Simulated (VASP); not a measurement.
## ScAl3: elastic constants with PBEsol

Crystal: ScAl3.

```
Sc Al
1.0
     4.08781    0.00000    0.00000
     0.00000    4.08781    0.00000
     0.00000    0.00000    4.08781
Sc Al
1 3
Direct
  0.00000 0.00000 0.00000
  0.50000 0.50000 0.00000
  0.00000 0.50000 0.50000
  0.50000 0.00000 0.50000
```

| Quantity | Value |
| --- | --- |
| Program | VASP 6.6.1 |
| Task | elastic constants |
| Functional | PBEsol |
| Potentials or basis | VASP PAW PBE potentials, release 64 (Sc_sv, Al) |
| Cutoff | 600 eV |
| k mesh | 5 × 5 × 5 |
| Occupations | fermi-dirac, width 0.05 eV |
| Spin | no spin polarisation |
| Dipole correction | no |
| Ions in elastic constants | relaxed |
| Further INCAR settings | ALGO = Normal; EDIFF = 1e-08; IBRION = 6; POTIM = 0.015; NSW = 1; ISIF = 3 |

* Elastic constants C11, C12, C44: 169, 48, 79 GPa
* Voigt bulk modulus: 88 GPa
* Highest phonon frequency at Γ, LO-TO splitting left out: 340 cm⁻¹

Phonon frequencies in cm⁻¹ (negative: imaginary):
| q point | frequencies |
| --- | --- |
| (0.000, 0.000, 0.000) | 0 0 0 236 236 236 259 259 259 340 340 340 |

Elastic tensor in Voigt notation (GPa, in the Cartesian axes of the cell as first typed):
```
169  48  48   0   0   0
 48 169  48   0   0   0
 48  48 169   0   0   0
  0   0   0  79   0   0
  0   0   0   0  79   0
  0   0   0   0   0  79
```

Clamped-ion elastic tensor (GPa):
```
169  48  48   0   0   0
 48 169  48   0   0   0
 48  48 169   0   0   0
  0   0   0  79   0   0
  0   0   0   0  79   0
  0   0   0   0   0  79
```

Run time: 16 min on 1 thread of Oxide Virtual Turin-like Processor, on a shared host, peak memory 0.23 GiB.

On the elastic constants: the cell is under a tension of 1.0 GPa (a pressure of −1.0 GPa), the mean of the first three numbers on the first "in kB" line of OUTCAR. With IBRION = 6, VASP's tables follow a convention in which the nine constants of the upper-left block (C11, C12, …, C33) lack the cell's pressure, while stability, moduli and sound speeds follow from the slopes of stress against strain, which include it. So 1.0 GPa was taken from those nine, and the others, such as C44, are unchanged. That makes C11 169 GPa in place of 170, and the Voigt bulk modulus 88 GPa in place of 89.

Caveat: the cell is under stress, which shifts elastic constants; the PAW data sets were made with another functional, which shifts forces and pressure a little.
